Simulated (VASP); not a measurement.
**Cs2CaPtC6N6: single point with PBE**

The system is Cs2CaPtC6N6.

```
CELL_PARAMETERS angstrom
0.00000 5.79958 5.79958
5.79958 0.00000 5.79958
5.79958 5.79958 0.00000
ATOMIC_POSITIONS crystal
Cs 0.25000 0.25000 0.25000
Cs 0.75000 0.75000 0.75000
Ca 0.50000 0.50000 0.50000
Pt 0.00000 0.00000 0.00000
C 0.81024 0.18976 0.18976
C 0.18976 0.81024 0.18976
C 0.18976 0.18976 0.81024
C 0.18976 0.81024 0.81024
C 0.81024 0.18976 0.81024
C 0.81024 0.81024 0.18976
N 0.70900 0.29100 0.29100
N 0.29100 0.70900 0.29100
N 0.29100 0.29100 0.70900
N 0.29100 0.70900 0.70900
N 0.70900 0.29100 0.70900
N 0.70900 0.70900 0.29100
```

| Item | Value |
| --- | --- |
| Program | VASP 6.6.1 |
| Task | single point |
| Functional | PBE |
| Potentials or basis | VASP PAW PBE potentials, release 64 (Cs_sv, Ca_sv, Pt, C, N) |
| Cutoff | 520 eV |
| k mesh | 4 × 4 × 4 |
| Occupations | gaussian, width 0.1 eV |
| Spin | no spin polarisation |
| Dipole correction | no |
| Further INCAR settings | LREAL = Auto; ALGO = Normal; EDIFF = 1e-07; NBANDS = 60 |

```json
{
  "Pressure": "0.3 GPa",
  "Largest force": "0.393 eV/Å",
  "Band gap on the k mesh": "zero (bands 46 and 47 overlap by 0.06 eV)"
}
```

Forces on the atoms (eV/Å):
```
Cs   0.000  0.000  0.000
Cs   0.000  0.000  0.000
Ca   0.000  0.000  0.000
Pt   0.000  0.000  0.000
C   -0.393  0.000  0.000
C    0.000 -0.393  0.000
C    0.000  0.000 -0.393
C    0.393  0.000  0.000
C    0.000  0.393  0.000
C    0.000  0.000  0.393
N    0.358  0.000  0.000
N    0.000  0.358  0.000
N    0.000  0.000  0.358
N   -0.358  0.000  0.000
N    0.000 -0.358  0.000
N    0.000  0.000 -0.358
```

Levels at points of the mesh, in eV from the Fermi level:
```csv
k point,band 43,band 44,band 45,band 46,band 47,band 48,band 49,band 50
"(0.00, 0.00, 0.00)",-4.58,-4.58,-4.58,-0.04,-0.04,0.52,0.93,0.93
"(0.50, 0.00, 0.00)",-4.47,-4.44,-4.44,0.02,0.02,0.76,0.90,0.90
"(0.50, 0.50, 0.00)",-4.59,-4.36,-4.36,-0.08,0.05,1.04,1.40,1.48
```

Wall time 7.2 min on 1 thread of Intel(R) Xeon(R) Platinum 8259CL CPU @ 2.50GHz (Skylake/Cascade Lake), with other jobs on the host, peak memory 0.64 GiB.

Caveat: spin-orbit coupling is left out, which moves the levels of the heavy elements.
